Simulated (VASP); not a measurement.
# CaF (Cmmm) in VASP: relaxation of cell and atoms with PBE

Aim: the relaxation of cell and atoms of CaF with PBE.

All numbers are computed with VASP 6.6.1; they aren't measurements. Logs are shortened: lines on timing, memory, paths and dates and some standing lists are left out, and cuts for length are marked.

## (1) The cell of the first run

The structure is orthorhombic, space group Cmmm (No. 65). The conventional cell has a = 3.300 Å, b = 8.114 Å, c = 3.458 Å, α = 90.00°, β = 90.00°, γ = 90.00°. Within 3.5 Å of Ca (site symmetry mmm) lie 4 F at 2.39 Å and 4 Ca at 3.30 to 3.46 Å. Within 3.5 Å of F (site symmetry mmm) lie 4 Ca at 2.39 Å and 4 F at 3.30 to 3.46 Å.

The cell was generated, and may not be a known phase.

## (2) Relaxation of cell and atoms, PBE

File INCAR:

```
SYSTEM = CaF
PREC = Accurate ; ENCUT = 600
EDIFF = 1E-7 ; ISMEAR = 0
SIGMA = 0.1 ; LREAL = .False.
LASPH = .True. ; NELM = 120
ALGO = Normal ; ISIF = 3
LWAVE = .False. ; LCHARG = .False.
GGA = PE ; IBRION = 2
NSW = 100 ; EDIFFG = -0.01
GGA_COMPAT = .False. ; NELMIN = 4
```

File KPOINTS:

```
regular mesh
0
Gamma
  18 18 16
  0 0 0
```

File POSCAR:

```
CaF
1.0
    1.6502480983     -4.0568428821      0.0000000000
    1.6502480983      4.0568428821      0.0000000000
    0.0000000000      0.0000000000      3.4577584592
Ca F
1 1
Direct
    0.0000000000      0.0000000000      0.5000000000
    0.5000000000      0.5000000000      0.0000000000
```

Potentials or basis: VASP PAW PBE potentials, release 64 (Ca_sv, F).

Launch:

```
> cat potpaw_PBE.64/Ca_sv/POTCAR potpaw_PBE.64/F/POTCAR > POTCAR
> mpirun -np 1 vasp_std > vasp.out
```

OUTCAR:

```text
SYSTEM = CaF
   PREC = Accurate
   ENCUT = 600
   EDIFF = 1E-7
   ISMEAR = 0
   LREAL = .False.
   LASPH = .True.
   NELM = 120
   ISIF = 3
   GGA = PE
   IBRION = 2
   NSW = 100
   EDIFFG = -0.01
   NELMIN = 4

 ion  position               nearest neighbor table
   1  0.000  0.000  0.500-   2 2.39   2 2.39   2 2.39   2 2.39
   2  0.500  0.500  0.000-   1 2.39   1 2.39   1 2.39   1 2.39

  LATTYP: Found a base centered orthorhombic cell.
 ALAT       =     3.3004961966
 B/A-ratio  =     2.4583230160
 C/A-ratio  =     1.0476480666

  Lattice vectors:

 A1 = (   1.6502480983,  -4.0568428821,   0.0000000000)
 A2 = (   1.6502480983,   4.0568428821,   0.0000000000)
 A3 = (   0.0000000000,   0.0000000000,   3.4577584592)

Analysis of symmetry for initial positions (statically):
=====================================================================
 Subroutine PRICEL returns:
 Original cell was already a primitive cell.

 Routine SETGRP: Setting up the symmetry group for a
 base centered orthorhombic supercell.

 Subroutine GETGRP returns: Found  8 space group operations
 (whereof  8 operations were pure point group operations)
 out of a pool of  8 trial point group operations.

The static configuration has the point symmetry D_2h.

Analysis of symmetry for dynamics (positions and initial velocities):
=====================================================================
 Subroutine PRICEL returns:
 Original cell was already a primitive cell.

 Routine SETGRP: Setting up the symmetry group for a
 base centered orthorhombic supercell.

 Subroutine GETGRP returns: Found  8 space group operations
 (whereof  8 operations were pure point group operations)
 out of a pool of  8 trial point group operations.

The dynamic configuration has the point symmetry D_2h.

 Subroutine INISYM returns: Found  8 space group operations
 (whereof  8 operations are pure point group operations),
 and found     1 'primitive' translations

----------------------------------------------------------------------------------------

                                     Primitive cell

  volume of cell :      46.2980

  direct lattice vectors                    reciprocal lattice vectors
     1.650248098 -4.056842882  0.000000000     0.302984745 -0.123248549  0.000000000
     1.650248098  4.056842882  0.000000000     0.302984745  0.123248549  0.000000000
     0.000000000  0.000000000  3.457758459     0.000000000  0.000000000  0.289204701

  length of vectors
     4.379645300  4.379645300  3.457758459     0.327093199  0.327093199  0.289204701

  position of ions in fractional coordinates (direct lattice)
     0.000000000  0.000000000  0.500000000
     0.500000000  0.500000000  0.000000000

  ion indices of the primitive-cell ions
   primitive index   ion index
                 1           1
                 2           2

----------------------------------------------------------------------------------------

 KPOINTS: regular mesh

Automatic generation of k-mesh.
 Grid dimensions read from file:
 generate k-points for:   18   18   16

 Generating k-lattice:

  Cartesian coordinates                     Fractional coordinates (reciprocal lattice)
     0.016832486 -0.006847142  0.000000000     0.055555556  0.000000000  0.000000000
     0.016832486  0.006847142  0.000000000     0.000000000  0.055555556  0.000000000
     0.000000000  0.000000000  0.018075294     0.000000000  0.000000000  0.062500000

  Length of vectors
     0.018171844  0.018171844  0.018075294

  Shift w.r.t. Gamma in fractional coordinates (k-lattice)
     0.000000000  0.000000000  0.000000000

 Subroutine IBZKPT returns following result:
 ===========================================

 Found    819 irreducible k-points:

 Following reciprocal coordinates:
            Coordinates               Weight
  0.000000  0.000000  0.000000      1.000000
  0.055556  0.000000  0.000000      4.000000
  0.111111  0.000000  0.000000      4.000000
  0.166667  0.000000  0.000000      4.000000
  0.222222  0.000000  0.000000      4.000000
  0.277778  0.000000  0.000000      4.000000
[... 16 lines left out ...]
 -0.277778  0.055556  0.000000      4.000000
 -0.222222  0.055556  0.000000      4.000000
 [... further k-points ...]
   k-points           NKPTS =    819   k-points in BZ     NKDIM =    819   number of bands    NBANDS=     12
   number of dos      NEDOS =    301   number of ions     NIONS =      2
   total plane-waves  NPLWV =  36288
   dimension x,y,z NGX =    36 NGY =   36 NGZ =   28
   dimension x,y,z NGXF=    72 NGYF=   72 NGZF=   56
   ions per type =               1   1
   NGX,Y,Z   is equivalent  to a cutoff of  13.67, 13.67, 13.46 a.u.
   NGXF,Y,Z  is equivalent  to a cutoff of  27.33, 27.33, 26.92 a.u.
 SYSTEM =  CaF
   PREC   = accura    normal or accurate (medium, high low for compatibility)
   ISTART =      0    job   : 0-new  1-cont  2-samecut
   ICHARG =      2    charge: 1-file 2-atom 10-const
   ISPIN  =      1    spin polarized calculation?
   LNONCOLLINEAR =      F non collinear calculations
   LSORBIT =      F    spin-orbit coupling
   LASPH  =      T    aspherical Exc in radial PAW
   ENCUT  =  600.0 eV  44.10 Ry    6.64 a.u.   8.75  8.75  6.91*2*pi/ulx,y,z
   NELM   =    120;   NELMIN=  4; NELMDL= -5     # of ELM steps
   EDIFF  = 0.1E-06   stopping-criterion for ELM
   LREAL  =      F    real-space projection
   EDIFFG = -.1E-01   stopping-criterion for IOM
   NSW    =    100    number of steps for IOM
   IBRION =      2    ionic relax: 0-MD 1-quasi-New 2-CG
   NFREE  =      1    steps in history (QN), initial steepest desc. (CG)
   ISIF   =      3    stress and relaxation
   ISYM   =      2    0-nonsym 1-usesym 2-fastsym
   POTIM  = 0.5000    time-step for ionic-motion
   TEBEG  =    0.0;   TEEND  =   0.0 temperature during run
   PSTRESS=    0.0 pullay stress
   NELECT =      17.0000    total number of electrons
   NUPDOWN=      -1.0000    fix difference up-down
   EMIN   =  10.00;   EMAX   =-10.00  energy-range for DOS
   EFERMI =   0.00;   METHOD = LEGACY
   ISMEAR =     0;   SIGMA  =   0.10  broadening in eV -4-tet -1-fermi 0-gaus
   EFERMI_NEDOS =   21; number of points for ismear=-14 and -15
   IALGO  =     38    algorithm
   IMIX   =      4    mixing-type and parameters
     AMIX     =   0.40;   BMIX     =  1.00
     AMIX_MAG =   1.60;   BMIX_MAG =  1.00
  volume/ion in A,a.u.               =      23.15       156.22
  Fermi-wavevector in a.u.,A,eV,Ry     =   1.172296  2.215317 18.698171  1.374277
  Thomas-Fermi vector in A             =   2.308726
   LORBIT       =      0    0 simple, 1 ext, 2 COOP (PROOUT), +10 PAW based schemes
   GGA     = PE    functional components
   LHFCALC =     F    Hartree Fock is set to
   AEXX    =    0.0000 exact exchange contribution
   IVDW    =     0    specifies the selected vdW correction
   LEPSILON=     F    determine dielectric tensor
   LRPA    =     F    only Hartree local field effects (RPA)
 conjugate gradient relaxation of ions
 non-spin polarized calculation
 Gauss-broadening in eV      SIGMA  =   0.10
  energy-cutoff  :      600.00
  volume of cell :       46.30
 maximum number of plane-waves:      1561
   NGX = 17   NGY = 17   NGZ = 13

--------------------------------------- Ionic step        1  -------------------------------------------

 number of electron      16.9999994 magnetization

 Free energy of the ion-electron system (eV)
  ---------------------------------------------------
  ext. energy  EPLUGINS =         0.00000000
  ---------------------------------------------------
  free energy    TOTEN  =        -8.80568128 eV

  energy without entropy =       -8.79999025  energy(sigma->0) =       -8.80283576

------------------------ aborting loop because EDIFF is reached ----------------------------------------

  FORCE on cell =-STRESS in cart. coord.  units (eV):
  Direction    XX          YY          ZZ          XY          YZ          ZX
  --------------------------------------------------------------------------------------
  -------------------------------------------------------------------------------------
  Total        0.1109652     -0.0529063     -0.0167156     -0.0000000      0.0000000      0.0000000
  in kB        3.8400366     -1.8308642     -0.5784549     -0.0000000      0.0000000      0.0000000
  external PRESSURE =       0.4769058 kB  Pullay stress =       0.0000000 kB

 VOLUME and BASIS-vectors are now :
 -----------------------------------------------------------------------------
  energy-cutoff  :      600.00
  volume of cell :       46.30
      direct lattice vectors                 reciprocal lattice vectors
     1.650248098 -4.056842882  0.000000000     0.302984745 -0.123248549  0.000000000
     1.650248098  4.056842882  0.000000000     0.302984745  0.123248549  0.000000000
     0.000000000  0.000000000  3.457758459     0.000000000  0.000000000  0.289204701
[... 109 lines left out ...]
 POSITION                                       TOTAL-FORCE (eV/Angst)
 -----------------------------------------------------------------------------------
      0.00000     -0.00000      1.72767        -0.000000     -0.000000      0.000000
      1.65793      0.00000      0.00000         0.000000      0.000000      0.000000
 -----------------------------------------------------------------------------------
    total drift:                                0.000000      0.000000      0.000000

  FREE ENERGIE OF THE ION-ELECTRON SYSTEM (eV)
  ---------------------------------------------------
  free  energy   TOTEN  =        -8.8059981927 eV

  energy  without entropy=       -8.8003393953  energy(sigma->0) =       -8.80316879

--------------------------------------- Ionic step        5  -------------------------------------------

 number of electron      16.9999994 magnetization

 Free energy of the ion-electron system (eV)
  ---------------------------------------------------
  ext. energy  EPLUGINS =         0.00000000
  ---------------------------------------------------
  free energy    TOTEN  =        -8.80605668 eV

  energy without entropy =       -8.80037975  energy(sigma->0) =       -8.80321822

 E-fermi :   3.3580     XC(G=0):  -8.2524

 val. band max:        3.3566397963   @ k =  -0.4444   0.4444   0.0000
 cond. band min:       3.3600153260   @ k =   0.5000   0.2222   0.1875
 fundamental gap:      0.0033755298
 Fermi energy:         3.3579928033

 k-point     1 :       0.0000    0.0000    0.0000
  band No.  band energies     occupation
      1     -39.6221      2.00000
      2     -22.8482      2.00000
      3     -20.5420      2.00000
      4     -20.5284      2.00000
      5     -20.5149      2.00000
      6      -4.2634      2.00000
      7      -4.1644      2.00000
      8      -3.9304      2.00000
      9       0.7377      2.00000
     10       3.3784      0.77327
     11       5.2222      0.00000
     12       6.1155      0.00000

 k-point     2 :       0.0556    0.0000    0.0000
  band No.  band energies     occupation
      1     -39.6207      2.00000
      2     -22.8630      2.00000
      3     -20.5399      2.00000
      4     -20.5277      2.00000
      5     -20.5043      2.00000
      6      -4.2830      2.00000
      7      -4.2064      2.00000
      8      -3.9351      2.00000
      9       0.8012      2.00000
     10       3.4403      0.24426
     11       5.2735      0.00000
     12       6.0586      0.00000
[... 316 lines left out ...]
 k-point    24 :      -0.2222    0.0556    0.0000
  band No.  band energies     occupation
      1     -39.6106      2.00000
      2     -22.9671      2.00000
      3     -20.5258      2.00000
      4     -20.5243      2.00000
      5     -20.4305      2.00000
      6      -4.4959      2.00000
      7      -4.4226      2.00000
      8      -4.0004      2.00000
      9       1.4590      2.00000
     10       3.9012      0.00000
     11       5.5321      0.00000
     12       5.8645      0.00000

 [... further k-points ...]
[... 5 lines left out ...]
  --------------------------------------------------------------------------------------
  -------------------------------------------------------------------------------------
  Total       -0.0105671     -0.0199305     -0.0017646      0.0000000      0.0000000      0.0000000
  in kB       -0.3659412     -0.6901953     -0.0611093      0.0000000      0.0000000      0.0000000
  external PRESSURE =      -0.3724153 kB  Pullay stress =       0.0000000 kB

 VOLUME and BASIS-vectors are now :
 -----------------------------------------------------------------------------
  energy-cutoff  :      600.00
  volume of cell :       46.27
      direct lattice vectors                 reciprocal lattice vectors
     1.657959801 -4.042653705  0.000000000     0.301575466 -0.123681135  0.000000000
     1.657959801  4.042653705  0.000000000     0.301575466  0.123681135  0.000000000
     0.000000000  0.000000000  3.451325333     0.000000000  0.000000000  0.289743766

 POSITION                                       TOTAL-FORCE (eV/Angst)
 -----------------------------------------------------------------------------------
      1.65796      4.04265      1.72566        -0.000000     -0.000000      0.000000
      1.65796      0.00000      0.00000         0.000000      0.000000      0.000000
 -----------------------------------------------------------------------------------
    total drift:                                0.000000      0.000000      0.000000

  FREE ENERGIE OF THE ION-ELECTRON SYSTEM (eV)
  ---------------------------------------------------
  free  energy   TOTEN  =        -8.8060566771 eV

  energy  without entropy=       -8.8003797535  energy(sigma->0) =       -8.80321822

 reached required accuracy - stopping structural energy minimisation
```

Wall time 36 min (1 thread of Oxide Virtual Turin-like, shared host); peak memory 0.68 GiB.

Results:

```
Free energy                           : -8.8061 eV
Relaxed volume                        : 23.13 Å³/atom
Relaxed cell                          : a = 4.369 Å, b = 4.369 Å, c = 3.451 Å, α = 90.00°, β = 90.00°, γ = 135.40°
Space group after relaxing (to 0.1 Å) : Cmmm (No. 65)
Energy gained by relaxing             : 0.2 meV/atom
Ionic steps                           : 5
Pressure after relaxing               : 0.0 GPa
Band gap on the k mesh                : zero (an odd number of electrons rules out a gap without spin polarisation)
```

The path:
```tsv
step	energy change (eV)	largest force (eV/Å)	pressure (GPa)	volume (Å³)
1	0.0000	0.0000	0.05	46.30
2	-0.0003	0.0000	-0.04	46.34
3	-0.0003	0.0000	-0.16	46.40
4	-0.0003	0.0000	-0.11	46.38
5	-0.0004	0.0000	-0.04	46.27
```

Final structure:
```
CELL_PARAMETERS angstrom
1.65796 -4.04265 0.00000
1.65796 4.04265 0.00000
0.00000 0.00000 3.45133
ATOMIC_POSITIONS crystal
Ca 0.00000 0.00000 0.50000
F 0.50000 0.50000 0.00000
```

Caveat: an odd number of electrons without spin polarisation forces a metal; a magnetic or distorted state may lie lower.
